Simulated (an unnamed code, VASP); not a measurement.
**MnO2: VASP beside the unnamed code**

INCAR

```
SYSTEM = MnO2
PREC = Accurate
ENCUT = 600
EDIFF = 1E-6
ISMEAR = -1
SIGMA = 0.0701
LREAL = .False.
LASPH = .True.
NELM = 200
ALGO = Normal
ISIF = 2
LWAVE = .False.
LCHARG = .False.
ISPIN = 2
MAGMOM = 4.5 4.5 0 0 0 0
LORBIT = 11
LMAXMIX = 4
LDAU = .True.
LDAUTYPE = 2
LDAUL = 2 -1
LDAUU = 1.55 0
LDAUJ = 0 0
LDAUPRINT = 1
GGA = PE
NBANDS = 38
GGA_COMPAT = .False.
```

The input KPOINTS:

```
Automatic mesh
0
Gamma
  5 5 8
  0 0 0
```

File POSCAR:

```
MnO2
1.0
    4.5074240300      0.0000000000      0.0000000000
    0.0000000000      4.5074240300      0.0000000000
    0.0000000000      0.0000000000      2.9629627500
Mn O
2 4
Direct
    0.0000000000      0.0000000000      0.0000000000
    0.5000000000      0.5000000000      0.5000000000
    0.3040000000      0.3040000000      0.0000000000
    0.6960000000      0.6960000000      0.0000000000
    0.8040000000      0.1960000000      0.5000000000
    0.1960000000      0.8040000000      0.5000000000
```

Input for the unnamed code:

```yaml
crystal:
  lattice:
    - [4.50742403, 0.0, 0.0]
    - [0.0, 4.50742403, 0.0]
    - [0.0, 0.0, 2.96296275]
  atoms:
    - { symbol: Mn, position: [0.0, 0.0, 0.0], spin: 4.5 }
    - { symbol: Mn, position: [0.5, 0.5, 0.5], spin: 4.5 }
    - { symbol: O, position: [0.304, 0.304, 0.0] }
    - { symbol: O, position: [0.696, 0.696, 0.0] }
    - { symbol: O, position: [0.804, 0.196, 0.5] }
    - { symbol: O, position: [0.196, 0.804, 0.5] }
kpoints:
  mp_grid: { grid: [5, 5, 8], shift: [0, 0, 0] }
magnetization:
  spin_polarized: true
scf:
  occupations: { method: fermi_dirac, width: 0.0701 }
  lower_state_search: "off"
  max_iter: 200
hamiltonian:
  pseudopotentials: { kind: paw }
  xc: pbe
  hubbard:
    sites: [{ species: Mn, l: d, u_eff: 1.55 }]
    projectors: all-electron-ortho-atomic
basis:
  ecutwfc: 420
  fft_grid_basis: typed
output:
  forces: true
  stress: true
  eigenvalues: true
  bader: true
  populations: true
  elf: true
  write_potential: true
  volumetric_format: npy
  dos:
    e_range: [-12, 8]
    de: 0.05
    projected: { site_lists: { Mn: [Mn], O: [O] } }
checkpoint:
  read: saved_state
```

Alike in both runs: task single point; functional PBE; k mesh 5 × 5 × 8; occupations fermi-dirac, width 0.0701 eV; collinear spin; Hubbard terms Mn d U = 1.55 eV.

```csv
,VASP,unnamed code
version,VASP 6.6.1,unnamed code
potentials or method,"VASP PAW PBE potentials, release 64 (Mn_pv, O), cutoff 600 eV",PAW plane waves
valence electrons in the cell,50,54
```

```csv
,VASP,unnamed code,unnamed code less VASP
pressure (GPa),-9.4,-10.1,-0.72
"traceless stress, the component that is largest in VASP (GPa)",-2.63,-2.68,-0.052
rms of the force components (eV/Å),0.180,0.191,+0.0113
net moment per atom (μB),1.01,1.00,-0.002
size of the moment on the site where the two differ most (μB),2.93,2.61,-0.320
```

Site moments also hang on the region over which each program counts them. The programs project onto different local orbitals, so the same U acts differently, and such runs can settle in different states. Atom by atom the forces differ by 0.011 eV/Å (rms over components). VASP's potentials hold 50 valence electrons a cell and the unnamed code's 54, so a difference there can come from the potentials and not from the codes. The unnamed code's warnings: filled band counts differ across k points, stability check not made.
